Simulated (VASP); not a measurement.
PtSe2, 6 atoms in the cell. The cell holds a slab with vacuum, 6 atoms: a = 3.707 Å, b = 3.707 Å, c = 43.198 Å, α = 90.00°, β = 90.00°, γ = 120.00°. 

| Property | Result |
| --- | --- |
| Program | VASP 6.6.1 |
| Task | single point |
| Functional | PBE |
| Dispersion | D3(BJ) |
| Potentials or basis | VASP PAW PBE potentials, release 64 (Se, Pt) |
| Cutoff | 520 eV |
| k mesh | 12 × 12 × 1 |
| Occupations | gaussian, width 0.02 eV |
| Spin | no spin polarisation |
| Dipole correction | yes |
| Further INCAR settings | ALGO = Normal; EDIFF = 1e-06; NBANDS = 31 |

Potentials or basis: VASP PAW PBE potentials, release 64 (Se, Pt).

Command:

```sh
$ cat potpaw_PBE.64/Se/POTCAR potpaw_PBE.64/Pt/POTCAR > POTCAR
$ mpirun -np 1 vasp_std > vasp.out
```

Hardware: 1 thread of Intel Xeon 8259CL, on a shared host.

Q: Estimate the wall time of this run.

A: Run time: 24 min on 1 thread of Intel Xeon 8259CL (shared host), peak memory 0.71 GiB. Counts: scf iterations 32, k points 19.
